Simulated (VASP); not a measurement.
# GaSb (I-4m2) in VASP: single point with r2SCAN+D3(BJ)

Aim: the single point of GaSb with r2SCAN+D3(BJ).

Program: VASP 6.6.1. These are calculated values, not measurements. Logs are shortened: lines on timing, memory, paths and dates and some standing lists are left out, and cuts for length are marked.

## 1. The cell of the first run

Symmetry: I-4m2, No. 119, tetragonal system. The conventional cell has a = 5.507 Å, b = 5.507 Å, c = 3.181 Å, α = 90.00°, β = 90.00°, γ = 90.00°. Ga (site symmetry -4m2) has 8 Sb at 2.87 to 3.64 Å and 2 Ga at 3.18 Å within 3.8 Å. Within 3.8 Å of Sb (site symmetry -4m2) lie 8 Ga at 2.87 to 3.64 Å and 2 Sb at 3.18 Å.

## 2. Single point, r2SCAN+D3(BJ)

POSCAR

```
GaSb
1.0
   -2.7534340000      2.7534340000      1.5907070000
    2.7534340000     -2.7534340000      1.5907070000
    2.7534340000      2.7534340000     -1.5907070000
Ga Sb
1 1
Direct
    0.2500000000      0.7500000000      0.5000000000
    0.0000000000      0.0000000000      0.0000000000
```

INCAR.step1

```
SYSTEM = GaSb
PREC     = Accurate       ! precision mode
ENCUT    = 550            ! plane-wave cutoff, eV
ISMEAR   = -1             ! smearing method
SIGMA    = 0.05           ! smearing width, eV
LREAL    = .FALSE.        ! projectors in reciprocal space
LASPH    = .TRUE.         ! aspherical terms in the spheres
NELM     = 120            ! most SCF steps
NBANDS   = 16             ! bands
GGA      = PE             ! functional
ALGO     = Normal         ! electronic algorithm
EDIFF    = 1E-5           ! SCF threshold, eV
LWAVE    = .TRUE.         ! write WAVECAR
LCHARG   = .FALSE.        ! write CHGCAR
GGA_COMPAT= .FALSE.
```

INCAR.step2

```
SYSTEM = GaSb
PREC     = Accurate       ! precision mode
ENCUT    = 550            ! plane-wave cutoff, eV
EDIFF    = 1E-6           ! SCF threshold, eV
ISMEAR   = -1             ! smearing method
SIGMA    = 0.05           ! smearing width, eV
LREAL    = .FALSE.        ! projectors in reciprocal space
LASPH    = .TRUE.         ! aspherical terms in the spheres
NELM     = 120            ! most SCF steps
ALGO     = Normal         ! electronic algorithm
ISIF     = 2              ! what is computed and relaxed
LWAVE    = .FALSE.        ! write WAVECAR
LCHARG   = .FALSE.        ! write CHGCAR
METAGGA  = R2SCAN         ! meta-GGA
LMIXTAU  = .TRUE.       
IVDW     = 12             ! dispersion correction
VDW_S6   = 1.0          
VDW_S8   = 0.78981345   
VDW_A1   = 0.49484001   
VDW_A2   = 5.73083694   
NBANDS   = 16             ! bands
ISTART   = 1            
GGA_COMPAT= .FALSE.
```

KPOINTS

```
regular mesh
0
G
  4 4 4
  0 0 0
```

Potentials or basis: VASP PAW PBE potentials, release 64 (Ga_d, Sb).

Run with:

```
$ cat potpaw_PBE.64/Ga_d/POTCAR potpaw_PBE.64/Sb/POTCAR > POTCAR
$ cp INCAR.step1 INCAR
$ mpirun -np 1 vasp_std > vasp.out
$ cp INCAR.step2 INCAR
$ mpirun -np 1 vasp_std > vasp.out
```

OUTCAR:

```text
SYSTEM = GaSb
   PREC = Accurate
   ENCUT = 550
   EDIFF = 1E-6
   ISMEAR = -1
   LREAL = .FALSE.
   LASPH = .TRUE.
   NELM = 120
   ISIF = 2
   METAGGA = R2SCAN
   IVDW = 12
   ISTART = 1
 IVDW          = 12

 ion  position               nearest neighbor table
   1  0.250  0.750  0.500-   2 2.87   2 2.87   2 2.87   2 2.87
   2  0.000  0.000  0.000-   1 2.87   1 2.87   1 2.87   1 2.87

  LATTYP: Found a body centered tetragonal cell.
 ALAT       =     5.5068680000
 C/A-ratio  =     0.5777174975

  Lattice vectors:

 A1 = (  -2.7534340000,   2.7534340000,   1.5907070000)
 A2 = (   2.7534340000,  -2.7534340000,   1.5907070000)
 A3 = (   2.7534340000,   2.7534340000,  -1.5907070000)

Analysis of symmetry for initial positions (statically):
=====================================================================
 Subroutine PRICEL returns:
 Original cell was already a primitive cell.

 Routine SETGRP: Setting up the symmetry group for a
 body centered tetragonal supercell.

 Subroutine GETGRP returns: Found  8 space group operations
 (whereof  8 operations were pure point group operations)
 out of a pool of 16 trial point group operations.

The static configuration has the point symmetry D_2d.

Analysis of symmetry for dynamics (positions and initial velocities):
=====================================================================
 Subroutine PRICEL returns:
 Original cell was already a primitive cell.

 Routine SETGRP: Setting up the symmetry group for a
 body centered tetragonal supercell.

 Subroutine GETGRP returns: Found  8 space group operations
 (whereof  8 operations were pure point group operations)
 out of a pool of 16 trial point group operations.

The dynamic configuration has the point symmetry D_2d.

 Subroutine INISYM returns: Found  8 space group operations
 (whereof  8 operations are pure point group operations),
 and found     1 'primitive' translations

----------------------------------------------------------------------------------------

                                     Primitive cell

  volume of cell :      48.2391

  direct lattice vectors                    reciprocal lattice vectors
    -2.753434000  2.753434000  1.590707000     0.000000000  0.181591424  0.314325643
     2.753434000 -2.753434000  1.590707000     0.181591424  0.000000000  0.314325643
     2.753434000  2.753434000 -1.590707000     0.181591424  0.181591424  0.000000000

  length of vectors
     4.206322187  4.206322187  4.206322187     0.363009717  0.363009717  0.256809054

  position of ions in fractional coordinates (direct lattice)
     0.250000000  0.750000000  0.500000000
     0.000000000  0.000000000  0.000000000

  ion indices of the primitive-cell ions
   primitive index   ion index
                 1           1
                 2           2

----------------------------------------------------------------------------------------

 KPOINTS: regular mesh

Automatic generation of k-mesh.
 Grid dimensions read from file:
 generate k-points for:    4    4    4

 Generating k-lattice:

  Cartesian coordinates                     Fractional coordinates (reciprocal lattice)
     0.000000000  0.045397856  0.078581411     0.250000000 -0.000000000  0.000000000
     0.045397856  0.000000000  0.078581411    -0.000000000  0.250000000  0.000000000
     0.045397856  0.045397856  0.000000000     0.000000000  0.000000000  0.250000000

  Length of vectors
     0.090752429  0.090752429  0.064202264

  Shift w.r.t. Gamma in fractional coordinates (k-lattice)
     0.000000000  0.000000000  0.000000000

 Subroutine IBZKPT returns following result:
 ===========================================

 Found     13 irreducible k-points:

 Following reciprocal coordinates:
            Coordinates               Weight
  0.000000  0.000000  0.000000      1.000000
  0.250000 -0.000000  0.000000      8.000000
  0.500000 -0.000000  0.000000      4.000000
  0.250000  0.250000  0.000000      8.000000
  0.500000  0.250000  0.000000     16.000000
 -0.250000  0.250000  0.000000      4.000000
  0.500000  0.500000  0.000000      2.000000
  0.250000  0.250000  0.250000      2.000000
 -0.250000  0.250000  0.250000      4.000000
  0.500000  0.500000  0.250000      4.000000
 -0.250000  0.500000  0.250000      8.000000
 -0.250000 -0.250000  0.250000      2.000000
  0.500000  0.500000  0.500000      1.000000
   k-points           NKPTS =     13   k-points in BZ     NKDIM =     13   number of bands    NBANDS=     16
   number of dos      NEDOS =    301   number of ions     NIONS =      2
   total plane-waves  NPLWV =  32768
   dimension x,y,z NGX =    32 NGY =   32 NGZ =   32
   dimension x,y,z NGXF=    64 NGYF=   64 NGZF=   64
   ions per type =               1   1
   NGX,Y,Z   is equivalent  to a cutoff of  12.65, 12.65, 12.65 a.u.
   NGXF,Y,Z  is equivalent  to a cutoff of  25.29, 25.29, 25.29 a.u.
 SYSTEM =  GaSb
   PREC   = accura    normal or accurate (medium, high low for compatibility)
   ISTART =      1    job   : 0-new  1-cont  2-samecut
   ICHARG =      0    charge: 1-file 2-atom 10-const
   ISPIN  =      1    spin polarized calculation?
   LNONCOLLINEAR =      F non collinear calculations
   LSORBIT =      F    spin-orbit coupling
   LASPH  =      T    aspherical Exc in radial PAW
   ENCUT  =  550.0 eV  40.42 Ry    6.36 a.u.   8.04  8.04  8.04*2*pi/ulx,y,z
   NELM   =    120;   NELMIN=  2; NELMDL=  0     # of ELM steps
   EDIFF  = 0.1E-05   stopping-criterion for ELM
   LREAL  =      F    real-space projection
   EDIFFG = 0.1E-04   stopping-criterion for IOM
   NSW    =      0    number of steps for IOM
   IBRION =     -1    ionic relax: 0-MD 1-quasi-New 2-CG
   NFREE  =      0    steps in history (QN), initial steepest desc. (CG)
   ISIF   =      2    stress and relaxation
   ISYM   =      2    0-nonsym 1-usesym 2-fastsym
   POTIM  = 0.5000    time-step for ionic-motion
   TEBEG  =    0.0;   TEEND  =   0.0 temperature during run
   PSTRESS=    0.0 pullay stress
   NELECT =      18.0000    total number of electrons
   NUPDOWN=      -1.0000    fix difference up-down
   EMIN   =  10.00;   EMAX   =-10.00  energy-range for DOS
   EFERMI =   0.00;   METHOD = LEGACY
   ISMEAR =    -1;   SIGMA  =   0.05  broadening in eV -4-tet -1-fermi 0-gaus
   EFERMI_NEDOS =   21; number of points for ismear=-14 and -15
   IALGO  =     38    algorithm
   IMIX   =      4    mixing-type and parameters
     AMIX     =   0.40;   BMIX     =  1.00
     AMIX_MAG =   1.60;   BMIX_MAG =  1.00
  volume/ion in A,a.u.               =      24.12       162.77
  Fermi-wavevector in a.u.,A,eV,Ry     =   1.178598  2.227228 18.899772  1.389094
  Thomas-Fermi vector in A             =   2.314924
   LORBIT       =      0    0 simple, 1 ext, 2 COOP (PROOUT), +10 PAW based schemes
   METAGGA = R2SCAN    functional components
   LHFCALC =     F    Hartree Fock is set to
   AEXX    =    0.0000 exact exchange contribution
   IVDW    =    12    specifies the selected vdW correction
   LEPSILON=     F    determine dielectric tensor
   LRPA    =     F    only Hartree local field effects (RPA)
 non-spin polarized calculation
  energy-cutoff  :      550.00
  volume of cell :       48.24
 maximum number of plane-waves:      1446
   NGX = 17   NGY = 17   NGZ = 17

 number of electron      17.9999994 magnetization

 Free energy of the ion-electron system (eV)
  ---------------------------------------------------
  ext. energy  EPLUGINS =         0.00000000
  ---------------------------------------------------
  free energy    TOTEN  =       -37.00730131 eV

  energy without entropy =      -36.99674729  energy(sigma->0) =      -37.00202430

 E-fermi :   6.4284     XC(G=0): -10.9409

 val. band max:        6.4102835635   @ k =   0.2500  -0.0000   0.0000
 cond. band min:       6.8044472888   @ k =  -0.2500   0.2500   0.0000
 fundamental gap:      0.3941637253
 Fermi energy:         6.4283513724

 k-point     1 :       0.0000    0.0000    0.0000
  band No.  band energies     occupation
      1      -9.1765      2.00000
      2      -9.0935      2.00000
      3      -9.0801      2.00000
      4      -9.0604      2.00000
      5      -9.0604      2.00000
      6      -6.0021      2.00000
[... 8 lines left out ...]
     15      16.8730      0.00000
     16      17.6600      0.00000

 k-point     2 :       0.2500   -0.0000    0.0000
  band No.  band energies     occupation
      1      -9.1124      2.00000
      2      -9.1000      2.00000
      3      -9.0908      2.00000
      4      -9.0856      2.00000
      5      -9.0675      2.00000
      6      -4.7575      2.00000
[... 8 lines left out ...]
     15      14.5908      0.00000
     16      16.9293      0.00000

 k-point     3 :       0.5000   -0.0000    0.0000
  band No.  band energies     occupation
      1      -9.1290      2.00000
      2      -9.1198      2.00000
      3      -9.1018      2.00000
      4      -9.0560      2.00000
      5      -9.0347      2.00000
      6      -2.1353      2.00000
[... 8 lines left out ...]
     15      17.4381      0.00000
     16      18.0360      0.00000

 k-point     4 :       0.2500    0.2500    0.0000
  band No.  band energies     occupation
      1      -9.1258      2.00000
      2      -9.1184      2.00000
      3      -9.1042      2.00000
      4      -9.0573      2.00000
      5      -9.0357      2.00000
      6      -2.1931      2.00000
[... 8 lines left out ...]
     15      16.3757      0.00000
     16      17.0657      0.00000
[... 115 lines left out ...]
 k-point    11 :      -0.2500    0.5000    0.2500
  band No.  band energies     occupation
      1      -9.1428      2.00000
      2      -9.1024      2.00000
      3      -9.0877      2.00000
      4      -9.0844      2.00000
      5      -9.0528      2.00000
      6      -2.8867      2.00000
[... 8 lines left out ...]
     15      18.5389      0.00000
     16      19.4973      0.00000

 k-point    12 :      -0.2500   -0.2500    0.2500
  band No.  band energies     occupation
      1      -9.1175      2.00000
      2      -9.1175      2.00000
      3      -9.1145      2.00000
      4      -9.0576      2.00000
      5      -9.0394      2.00000
      6      -2.5298      2.00000
[... 8 lines left out ...]
     15      19.0109      0.00000
     16      19.0109      0.00000

 k-point    13 :       0.5000    0.5000    0.5000
  band No.  band energies     occupation
      1      -9.1768      2.00000
      2      -9.1695      2.00000
      3      -9.0541      2.00000
      4      -9.0541      2.00000
      5      -9.0493      2.00000
      6      -3.1706      2.00000
[... 8 lines left out ...]
     15      20.6776      0.00000
     16      20.9660      0.00000

------------------------ aborting loop because EDIFF is reached ----------------------------------------

 Edisp (eV)   -0.36987

 E8    (eV) :    -0.1364

  FORCE on cell =-STRESS in cart. coord.  units (eV):
  Direction    XX          YY          ZZ          XY          YZ          ZX
  --------------------------------------------------------------------------------------
  -------------------------------------------------------------------------------------
  Total      -2.01723    -2.01723     0.58062     0.00000     0.00000     0.00000
  in kB     -66.99881   -66.99881    19.28422     0.00000     0.00000     0.00000
  external pressure =      -38.24 kB  Pullay stress =        0.00 kB

 VOLUME and BASIS-vectors are now :
 -----------------------------------------------------------------------------
  energy-cutoff  :      550.00
  volume of cell :       48.24
      direct lattice vectors                 reciprocal lattice vectors
    -2.753434000  2.753434000  1.590707000     0.000000000  0.181591424  0.314325643
     2.753434000 -2.753434000  1.590707000     0.181591424  0.000000000  0.314325643
     2.753434000  2.753434000 -1.590707000     0.181591424  0.181591424  0.000000000

 POSITION                                       TOTAL-FORCE (eV/Angst)
 -----------------------------------------------------------------------------------
      2.75343      0.00000      0.79535        -0.000000     -0.000000     -0.000000
      0.00000      0.00000      0.00000         0.000000      0.000000      0.000000
 -----------------------------------------------------------------------------------
    total drift:                                0.000001     -0.000001     -0.000000

  FREE ENERGIE OF THE ION-ELECTRON SYSTEM (eV)
  ---------------------------------------------------
  free  energy   TOTEN  =       -37.3771718646 eV

  energy  without entropy=      -37.3666178465  energy(sigma->0) =      -37.37189486
```

It took 32 s on 1 thread of Intel Xeon Platinum 8375C at 2.90GHz (Ice Lake), shared host; peak memory 0.19 GiB.

Results:

| Property | Result |
| --- | --- |
| Free energy | -37.3772 eV |
| Pressure | -3.8 GPa |
| Band gap on the k mesh | zero (bands 9 and 10 overlap by 3.63 eV) |
| Dispersion energy per atom | -0.185 eV |

Caveat: the k points lie up to 0.57 Å⁻¹ apart, too coarse for converged energies and pressures of a metal; the PAW data sets were made with another functional, which shifts forces and pressure a little; spin-orbit coupling is left out, which moves the levels of the heavy elements.

The gap in the log of VASP goes by the Fermi energy; the results here count the filled bands.